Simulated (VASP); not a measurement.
# Si3Ge (R3m) in VASP: notebook

Runs on Si3Ge. Level: r2SCAN. Tasks: single point.

All numbers are computed with VASP 6.6.1; they aren't measurements. Logs are shortened: lines on timing, memory, paths and dates and some standing lists are left out, and cuts for length are marked.

### Step 1. The cell of the first run

It takes space group R3m (No. 160, trigonal). Conventional cell: a = 3.885 Å, b = 3.885 Å, c = 19.023 Å, α = 90.00°, β = 90.00°, γ = 120.00°. Si (site symmetry 3m) has 3 Si at 2.37 Å and 1 Ge at 2.40 Å within 3.1 Å. Si (site symmetry 3m) has 1 Si at 2.35 Å and 3 Ge at 2.39 Å within 3.1 Å. Si (site symmetry 3m) has 4 Si at 2.35 to 2.37 Å within 3.1 Å. Within 3.2 Å of Ge (site symmetry 3m) lie 4 Si at 2.39 to 2.40 Å.

### Step 2. Single point, r2SCAN

POSCAR

```
Si3Ge
1.0
    1.9426527485      1.1215910873      6.3409676197
   -1.9426527485      1.1215910873      6.3409676197
    0.0000000000     -2.2431821746      6.3409676197
Si Ge
3 1
Direct
    1.0013363433      0.0013363433      0.0013363433
    0.4987055951      0.4987055951      0.4987055951
    0.3750071689      0.3750071689      0.3750071689
    0.8749508926      0.8749508926      0.8749508926
```

INCAR.step1

```
SYSTEM = Si3Ge
PREC = Accurate
ENCUT = 520
ISMEAR = 0
SIGMA = 0.01
LREAL = .False.
LASPH = .True.
NELM = 60
NBANDS = 21
GGA = PE
ALGO = Normal
EDIFF = 1E-4
LWAVE = .True.
LCHARG = .False.
```

INCAR.step2

```
SYSTEM = Si3Ge
PREC = Accurate
ENCUT = 520
EDIFF = 1E-6
ISMEAR = 0
SIGMA = 0.01
LREAL = .False.
LASPH = .True.
NELM = 60
ALGO = Normal
ISIF = 2
LWAVE = .False.
LCHARG = .False.
METAGGA = R2SCAN
LMIXTAU = .True.
NBANDS = 21
ISTART = 1
```

KPOINTS

```
Automatic mesh
0
Gamma
  6 6 6
  0 0 0
```

Potentials or basis: VASP PAW PBE potentials, release 64 (Si, Ge_d).

On the command line:

```console
$ cat potpaw_PBE.64/Si/POTCAR potpaw_PBE.64/Ge_d/POTCAR > POTCAR
$ cp INCAR.step1 INCAR
$ mpirun -np 1 vasp_std > vasp.out
$ cp INCAR.step2 INCAR
$ mpirun -np 1 vasp_std > vasp.out
```

OUTCAR:

```text
SYSTEM = Si3Ge
   PREC = Accurate
   ENCUT = 520
   EDIFF = 1E-6
   ISMEAR = 0
   LREAL = .False.
   LASPH = .True.
   NELM = 60
   ISIF = 2
   METAGGA = R2SCAN
   ISTART = 1

 ion  position               nearest neighbor table
   1  0.001  0.001  0.001-   3 2.37   3 2.37   3 2.37   4 2.40
   2  0.499  0.499  0.499-   3 2.35   4 2.39   4 2.39   4 2.39
   3  0.375  0.375  0.375-   2 2.35   1 2.37   1 2.37   1 2.37
   4  0.875  0.875  0.875-   2 2.39   2 2.39   2 2.39   1 2.40

  LATTYP: Found a trigonal (rhomboedric) cell.
 ALAT       =     6.7260491094
 COS(alpha) =     0.8331599614

  Lattice vectors:

 A1 = (   1.9426527485,   1.1215910873,   6.3409676197)
 A2 = (  -1.9426527485,   1.1215910873,   6.3409676197)
 A3 = (   0.0000000000,  -2.2431821746,   6.3409676197)

Analysis of symmetry for initial positions (statically):
=====================================================================
 Subroutine PRICEL returns:
 Original cell was already a primitive cell.

 Routine SETGRP: Setting up the symmetry group for a
 trigonal (rhombohedral) supercell.

 Subroutine GETGRP returns: Found  6 space group operations
 (whereof  6 operations were pure point group operations)
 out of a pool of 12 trial point group operations.

The static configuration has the point symmetry C_3v.

Analysis of symmetry for dynamics (positions and initial velocities):
=====================================================================
 Subroutine PRICEL returns:
 Original cell was already a primitive cell.

 Routine SETGRP: Setting up the symmetry group for a
 trigonal (rhombohedral) supercell.

 Subroutine GETGRP returns: Found  6 space group operations
 (whereof  6 operations were pure point group operations)
 out of a pool of 12 trial point group operations.

The dynamic configuration has the point symmetry C_3v.

 Subroutine INISYM returns: Found  6 space group operations
 (whereof  6 operations are pure point group operations),
 and found     1 'primitive' translations

----------------------------------------------------------------------------------------

                                     Primitive cell

  volume of cell :      82.8966

  direct lattice vectors                    reciprocal lattice vectors
     1.942652749  1.121591087  6.340967620     0.257380018  0.148598423  0.052568213
    -1.942652749  1.121591087  6.340967620    -0.257380018  0.148598423  0.052568213
     0.000000000 -2.243182175  6.340967620     0.000000000 -0.297196846  0.052568213

  length of vectors
     6.726049109  6.726049109  6.726049109     0.301810176  0.301810176  0.301810176

  position of ions in fractional coordinates (direct lattice)
     0.001336343  0.001336343  0.001336343
     0.498705595  0.498705595  0.498705595
     0.375007169  0.375007169  0.375007169
     0.874950893  0.874950893  0.874950893

  ion indices of the primitive-cell ions
   primitive index   ion index
                 1           1
                 2           2
                 3           3
                 4           4

----------------------------------------------------------------------------------------

 KPOINTS: Automatic mesh

Automatic generation of k-mesh.
 Grid dimensions read from file:
 generate k-points for:    6    6    6

 Generating k-lattice:

  Cartesian coordinates                     Fractional coordinates (reciprocal lattice)
     0.042896670  0.024766404  0.008761369     0.166666667 -0.000000000  0.000000000
    -0.042896670  0.024766404  0.008761369    -0.000000000  0.166666667  0.000000000
     0.000000000 -0.049532808  0.008761369     0.000000000  0.000000000  0.166666667

  Length of vectors
     0.050301696  0.050301696  0.050301696

  Shift w.r.t. Gamma in fractional coordinates (k-lattice)
     0.000000000  0.000000000  0.000000000

 Subroutine IBZKPT returns following result:
 ===========================================

 Found     32 irreducible k-points:

 Following reciprocal coordinates:
            Coordinates               Weight
  0.000000  0.000000  0.000000      1.000000
  0.166667  0.000000 -0.000000      6.000000
  0.333333 -0.000000  0.000000      6.000000
  0.500000 -0.000000  0.000000      3.000000
  0.166667  0.166667 -0.000000      6.000000
  0.333333  0.166667  0.000000     12.000000
[... 16 lines left out ...]
  0.500000  0.500000  0.166667      6.000000
 -0.333333  0.500000  0.166667     12.000000
 [... further k-points ...]
   k-points           NKPTS =     32   k-points in BZ     NKDIM =     32   number of bands    NBANDS=     21
   number of dos      NEDOS =    301   number of ions     NIONS =      4
   total plane-waves  NPLWV = 125000
   dimension x,y,z NGX =    50 NGY =   50 NGZ =   50
   dimension x,y,z NGXF=   100 NGYF=  100 NGZF=  100
   ions per type =               3   1
   NGX,Y,Z   is equivalent  to a cutoff of  12.36, 12.36, 12.36 a.u.
   NGXF,Y,Z  is equivalent  to a cutoff of  24.72, 24.72, 24.72 a.u.
 SYSTEM =  Si3Ge
   PREC   = accura    normal or accurate (medium, high low for compatibility)
   ISTART =      1    job   : 0-new  1-cont  2-samecut
   ICHARG =      0    charge: 1-file 2-atom 10-const
   ISPIN  =      1    spin polarized calculation?
   LNONCOLLINEAR =      F non collinear calculations
   LSORBIT =      F    spin-orbit coupling
   LASPH  =      T    aspherical Exc in radial PAW
   ENCUT  =  520.0 eV  38.22 Ry    6.18 a.u.  12.51 12.51 12.51*2*pi/ulx,y,z
   NELM   =     60;   NELMIN=  2; NELMDL=  0     # of ELM steps
   EDIFF  = 0.1E-05   stopping-criterion for ELM
   LREAL  =      F    real-space projection
   EDIFFG = 0.1E-04   stopping-criterion for IOM
   NSW    =      0    number of steps for IOM
   IBRION =     -1    ionic relax: 0-MD 1-quasi-New 2-CG
   NFREE  =      0    steps in history (QN), initial steepest desc. (CG)
   ISIF   =      2    stress and relaxation
   ISYM   =      2    0-nonsym 1-usesym 2-fastsym
   POTIM  = 0.5000    time-step for ionic-motion
   TEBEG  =    0.0;   TEEND  =   0.0 temperature during run
   PSTRESS=    0.0 pullay stress
   NELECT =      26.0000    total number of electrons
   NUPDOWN=      -1.0000    fix difference up-down
   EMIN   =  10.00;   EMAX   =-10.00  energy-range for DOS
   EFERMI =   0.00;   METHOD = LEGACY
   ISMEAR =     0;   SIGMA  =   0.01  broadening in eV -4-tet -1-fermi 0-gaus
   EFERMI_NEDOS =   21; number of points for ismear=-14 and -15
   IALGO  =     38    algorithm
   IMIX   =      4    mixing-type and parameters
     AMIX     =   0.40;   BMIX     =  1.00
     AMIX_MAG =   1.60;   BMIX_MAG =  1.00
  volume/ion in A,a.u.               =      20.72       139.85
  Fermi-wavevector in a.u.,A,eV,Ry     =   1.112296  2.101935 16.833166  1.237203
  Thomas-Fermi vector in A             =   2.248869
   LORBIT       =      0    0 simple, 1 ext, 2 COOP (PROOUT), +10 PAW based schemes
   METAGGA = R2SCAN    functional components
   LHFCALC =     F    Hartree Fock is set to
   AEXX    =    0.0000 exact exchange contribution
   IVDW    =     0    specifies the selected vdW correction
   LEPSILON=     F    determine dielectric tensor
   LRPA    =     F    only Hartree local field effects (RPA)
 non-spin polarized calculation
 Gauss-broadening in eV      SIGMA  =   0.01
  energy-cutoff  :      520.00
  volume of cell :       82.90
 maximum number of plane-waves:      2250
   NGX = 25   NGY = 25   NGZ = 25

 number of electron      26.0000007 magnetization

 Free energy of the ion-electron system (eV)
  ---------------------------------------------------
  ext. energy  EPLUGINS =         0.00000000
  ---------------------------------------------------
  free energy    TOTEN  =       -40.13576385 eV

  energy without entropy =      -40.13576385  energy(sigma->0) =      -40.13576385

 E-fermi :   5.5248     XC(G=0): -10.1107

 val. band max:        5.4828293625   @ k =   0.0000   0.0000   0.0000
 cond. band min:       6.2835673772   @ k =   0.5000   0.5000   0.0000
 fundamental gap:      0.8007380147
 Fermi energy:         5.5247579461

 k-point     1 :       0.0000    0.0000    0.0000
  band No.  band energies     occupation
      1     -19.3940      2.00000
      2     -19.3888      2.00000
      3     -19.3888      2.00000
      4     -19.3573      2.00000
      5     -19.3573      2.00000
      6      -7.2754      2.00000
[... 13 lines left out ...]
     20       9.1697      0.00000
     21      13.5639      0.00000

 k-point     2 :       0.1667    0.0000   -0.0000
  band No.  band energies     occupation
      1     -19.3932      2.00000
      2     -19.3889      2.00000
      3     -19.3869      2.00000
      4     -19.3580      2.00000
      5     -19.3565      2.00000
      6      -6.9338      2.00000
[... 13 lines left out ...]
     20      10.4199      0.00000
     21      12.6671      0.00000

 k-point     3 :       0.3333   -0.0000    0.0000
  band No.  band energies     occupation
      1     -19.3940      2.00000
      2     -19.3867      2.00000
      3     -19.3837      2.00000
      4     -19.3593      2.00000
      5     -19.3547      2.00000
      6      -5.9443      2.00000
[... 13 lines left out ...]
     20      12.3608      0.00000
     21      12.8296      0.00000

 k-point     4 :       0.5000   -0.0000    0.0000
  band No.  band energies     occupation
      1     -19.3949      2.00000
      2     -19.3852      2.00000
      3     -19.3823      2.00000
      4     -19.3598      2.00000
      5     -19.3535      2.00000
      6      -4.6842      2.00000
[... 13 lines left out ...]
     20      11.6050      0.00000
     21      12.1587      0.00000

 k-point     5 :       0.1667    0.1667   -0.0000
  band No.  band energies     occupation
      1     -19.3932      2.00000
      2     -19.3889      2.00000
      3     -19.3869      2.00000
      4     -19.3580      2.00000
      5     -19.3565      2.00000
      6      -6.9052      2.00000
[... 13 lines left out ...]
     20      10.9299      0.00000
     21      12.2946      0.00000

 k-point     6 :       0.3333    0.1667    0.0000
  band No.  band energies     occupation
      1     -19.3923      2.00000
      2     -19.3887      2.00000
      3     -19.3843      2.00000
      4     -19.3587      2.00000
      5     -19.3555      2.00000
      6      -6.2130      2.00000
[... 13 lines left out ...]
     20      10.8690      0.00000
     21      13.2316      0.00000

 k-point     7 :       0.5000    0.1667   -0.0000
  band No.  band energies     occupation
      1     -19.3926      2.00000
      2     -19.3864      2.00000
      3     -19.3830      2.00000
      4     -19.3590      2.00000
      5     -19.3546      2.00000
      6      -4.9541      2.00000
[... 13 lines left out ...]
     20      12.3350      0.00000
     21      13.0632      0.00000
[... 291 lines left out ...]
      1     -19.3923      2.00000
      2     -19.3887      2.00000
      3     -19.3843      2.00000
      4     -19.3587      2.00000
      5     -19.3555      2.00000
      6      -5.9589      2.00000
[... 13 lines left out ...]
     20      10.9425      0.00000
     21      12.9803      0.00000

 k-point    21 :      -0.3333    0.3333    0.1667
  band No.  band energies     occupation
      1     -19.3926      2.00000
      2     -19.3864      2.00000
      3     -19.3830      2.00000
      4     -19.3590      2.00000
      5     -19.3546      2.00000
      6      -4.7054      2.00000
[... 13 lines left out ...]
     20      12.1302      0.00000
     21      13.6142      0.00000

 k-point    22 :      -0.1667    0.3333    0.1667
  band No.  band energies     occupation
      1     -19.3926      2.00000
      2     -19.3864      2.00000
      3     -19.3831      2.00000
      4     -19.3590      2.00000
      5     -19.3546      2.00000
      6      -5.1328      2.00000
[... 13 lines left out ...]
     20      12.6733      0.00000
     21      13.1993      0.00000

 k-point    23 :       0.5000    0.5000    0.1667
  band No.  band energies     occupation
      1     -19.3940      2.00000
      2     -19.3867      2.00000
      3     -19.3837      2.00000
      4     -19.3593      2.00000
      5     -19.3546      2.00000
      6      -5.5980      2.00000
[... 13 lines left out ...]
     20      13.2532      0.00000
     21      13.6883      0.00000

 k-point    24 :      -0.3333    0.5000    0.1667
  band No.  band energies     occupation
      1     -19.3926      2.00000
      2     -19.3864      2.00000
      3     -19.3830      2.00000
      4     -19.3590      2.00000
      5     -19.3546      2.00000
      6      -4.7858      2.00000
[... 13 lines left out ...]
     20      13.3767      0.00000
     21      13.5138      0.00000

 [... further k-points ...]

------------------------ aborting loop because EDIFF is reached ----------------------------------------

  FORCE on cell =-STRESS in cart. coord.  units (eV):
  Direction    XX          YY          ZZ          XY          YZ          ZX
  --------------------------------------------------------------------------------------
  -------------------------------------------------------------------------------------
  Total       -0.0327095     -0.0327095     -0.1286108      0.0000000     -0.0000000      0.0000000
  in kB       -0.6321899     -0.6321899     -2.4857161      0.0000000     -0.0000000      0.0000000
  external PRESSURE =      -1.2500319 kB  Pullay stress =       0.0000000 kB

 VOLUME and BASIS-vectors are now :
 -----------------------------------------------------------------------------
  energy-cutoff  :      520.00
  volume of cell :       82.90
      direct lattice vectors                 reciprocal lattice vectors
     1.942652749  1.121591087  6.340967620     0.257380018  0.148598423  0.052568213
    -1.942652749  1.121591087  6.340967620    -0.257380018  0.148598423  0.052568213
     0.000000000 -2.243182175  6.340967620     0.000000000 -0.297196846  0.052568213

 POSITION                                       TOTAL-FORCE (eV/Angst)
 -----------------------------------------------------------------------------------
      0.00000      0.00000      0.02542         0.000000      0.000000      0.021503
      0.00000      0.00000      9.48683         0.000000     -0.000000     -0.015223
      0.00000      0.00000      7.13372         0.000000     -0.000000     -0.004474
      0.00000      0.00000     16.64411         0.000000     -0.000000     -0.001807
 -----------------------------------------------------------------------------------
    total drift:                               -0.000000      0.000000      0.001282

  FREE ENERGIE OF THE ION-ELECTRON SYSTEM (eV)
  ---------------------------------------------------
  free  energy   TOTEN  =       -40.1357638480 eV

  energy  without entropy=      -40.1357638480  energy(sigma->0) =      -40.13576385
```

Wall time 5.2 min (1 thread of Intel Xeon 6975P-C (Granite Rapids), shared host); peak memory 0.39 GiB.

What came out:

```
Free energy            : -40.1358 eV
Pressure               : -0.1 GPa
Largest force          : 0.022 eV/Å
Band gap on the k mesh : 0.80 eV, indirect (least direct gap 1.45 eV)
```

Forces in eV/Å, atoms in the order of the input:
```
Si   0.000  0.000  0.022
Si   0.000  0.000 -0.015
Si   0.000  0.000 -0.004
Ge   0.000  0.000 -0.002
```

Stress tensor (GPa, compression positive):
```
-0.06  0.00  0.00
 0.00 -0.06  0.00
 0.00  0.00 -0.25
```

Caveat: the PAW data sets were made with another functional, which shifts forces and pressure a little. A k mesh can miss the band edges.

### Step 3. Single point, r2SCAN (volume changed by +3%)

POSCAR

```
Si3Ge
1.0
    1.9618881851      1.1326966718      6.4037535606
   -1.9618881851      1.1326966718      6.4037535606
    0.0000000000     -2.2653933436      6.4037535606
Si Ge
3 1
Direct
    1.0013363433      0.0013363433      0.0013363433
    0.4987055951      0.4987055951      0.4987055951
    0.3750071689      0.3750071689      0.3750071689
    0.8749508926      0.8749508926      0.8749508926
```

INCAR.step1

```
PREC = Accurate ; ENCUT = 520
ISMEAR = 0 ; SIGMA = 0.01
LREAL = F ; LASPH = T
NELM = 60 ; NBANDS = 21
GGA = PE ; ALGO = Normal
EDIFF = 1E-4 ; LWAVE = T
LCHARG = F
```

INCAR.step2

```
PREC = Accurate ; ENCUT = 520
EDIFF = 1E-7 ; ISMEAR = 0
SIGMA = 0.01 ; LREAL = F
LASPH = T ; NELM = 60
ALGO = Normal ; ISIF = 2
LWAVE = F ; LCHARG = T
METAGGA = R2SCAN ; LMIXTAU = T
LELF = T ; LVHAR = T
NBANDS = 21 ; ISTART = 1
```

KPOINTS

```
Automatic mesh
0
Gamma
  6 6 6
```

Potentials or basis: VASP PAW PBE potentials, release 64 (Si, Ge_d).

On the command line:

```console
$ cat potpaw_PBE.64/Si/POTCAR potpaw_PBE.64/Ge_d/POTCAR > POTCAR
$ cp INCAR.step1 INCAR
$ mpirun -np 1 vasp_std > vasp.out
$ cp INCAR.step2 INCAR
$ mpirun -np 1 vasp_std > vasp.out
```

It took 7.4 min on 1 thread of Intel Xeon 6975P-C (Granite Rapids), shared host; peak memory 0.42 GiB.

The run converged. Its results:

- Free energy: -40.1142 eV
- Pressure: -2.6 GPa
- Largest force: 0.025 eV/Å
- Band gap on the k mesh: 0.84 eV, indirect (least direct gap 1.33 eV)

Forces on the atoms (eV/Å):
```
Si   0.000  0.000  0.025
Si   0.000  0.000 -0.020
Si   0.000  0.000  0.008
Ge   0.000  0.000 -0.013
```

Stress tensor (GPa, compression positive):
```
-2.59  0.00  0.00
 0.00 -2.59  0.00
 0.00  0.00 -2.75
```

Levels at points of the mesh, in eV from the valence-band top:
```csv
k point,band 9,band 10,band 11,band 12,band 13,band 14,band 15,band 16,band 17,band 18
"(0.00, 0.00, 0.00)",-1.35,-1.35,-0.03,0.00,0.00,1.33,2.66,2.66,2.66,2.76
"(0.50, 0.00, 0.00)",-6.64,-3.68,-3.60,-2.43,-2.24,1.56,1.95,4.64,4.90,5.78
"(0.50, 0.50, 0.00)",-7.23,-3.01,-3.00,-1.32,-1.31,0.84,1.01,1.49,3.66,3.71
"(0.50, 0.50, 0.50)",-4.02,-1.00,-1.00,-0.68,-0.68,1.87,1.91,3.51,3.51,3.93
```

Caveat: the PAW data sets were made with another functional, which shifts forces and pressure a little.
